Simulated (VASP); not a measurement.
A run of VASP 6.6.1 is set up as follows.

INCAR

```
  ALGO = Normal
  EDIFF = 1E-6
  ENCUT = 500
  GGA = PE
  GGA_COMPAT = F
  ISIF = 2
  ISMEAR = 0
  LASPH = T
  LCHARG = T
  LELF = T
  LREAL = F
  LVHAR = T
  LWAVE = F
  NBANDS = 11
  NELM = 120
  PREC = Accurate
  SIGMA = 0.01
```

Contents of KPOINTS:

```
k-points
0
Gamma
  14 14 14
```

POSCAR

```
BAs
1.0
    0.0000000000      2.3918699057      2.3918699057
    2.3918699057      0.0000000000      2.3918699057
    2.3918699057      2.3918699057      0.0000000000
B As
1 1
Direct
    0.0000000000      0.0000000000      0.0000000000
    0.2500000000      0.2500000000      0.2500000000
```

Potentials or basis: VASP PAW PBE potentials, release 64 (B, As).

Launch:

```console
$ cat potpaw_PBE.64/B/POTCAR potpaw_PBE.64/As/POTCAR > POTCAR
$ mpirun -np 1 vasp_std > vasp.out
```

Task: What does it give for the band gap on the k mesh?

Result: 1.20 eV (least direct gap 3.27 eV).

Task: Predict the pressure.

Result: 2.8 GPa.

A k mesh can miss the band edges.

Cost: the PBE single point behind this (2 atoms in its input) took 32 s (wall time) on one MPI rank of Intel Xeon 8481C. The host was shared with other jobs.
